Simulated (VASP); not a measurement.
Runs of VASP 6.6.1 on B2Pd. The structure is that of space group P6/mmm (No. 191), or close to it. The cells are those of the table. The cell was generated, and may not be a known phase.

```tsv
task	cell	k mesh	gap on the mesh (eV)	pressure (GPa)	relaxed volume (Å³/atom)
single point	a = 2.887, b = 2.887, c = 3.897 Å, angles 90.0, 90.0, 120.0°, 3 atoms	6 × 6 × 4	none	284.8	-
relaxation of cell and atoms	relaxed from a = 3.635, b = 3.635, c = 3.336 Å, angles 90.0, 90.0, 120.0°, 3 atoms	12 × 12 × 14	none	0.0	(a)
relaxation of cell and atoms	relaxed from a = 3.619, b = 3.619, c = 3.737 Å, angles 90.0, 90.0, 120.0°, 3 atoms	6 × 6 × 6	none	0.1	14.13
single point	a = 3.619, b = 3.619, c = 3.737 Å, angles 90.0, 90.0, 120.0°, 3 atoms	6 × 6 × 6	none	0.1	-
single point	a = 3.635, b = 3.635, c = 3.336 Å, angles 90.0, 90.0, 120.0°, 3 atoms	12 × 12 × 12	none	0.0	-
```

Alike in all rows: level PBE; potentials or basis VASP PAW PBE potentials, release 64 (B, Pd); no spin polarisation; cutoff (eV) 500; smearing gaussian 0.1 eV.

Estimate the missing entries.

(a) 12.72.

Caveats: some runs use coarse meshes.

A k mesh can miss the band edges, and the runs leave out spin-orbit coupling on Pd.

A gap of «none» marks levels without a gap at the run's occupations.

Wall time of the runs with 3 atoms in the input: PBE single point (3 runs), 14 to 71 s each; PBE cell relaxation (2 runs), 15 to 44 s each. They ran on one MPI rank of Intel Xeon 8481C. Launch command: `mpirun -np 1 vasp_std > vasp.out`. Each time covers all that its run computed. The hosts were shared with other jobs, which can slow a run.
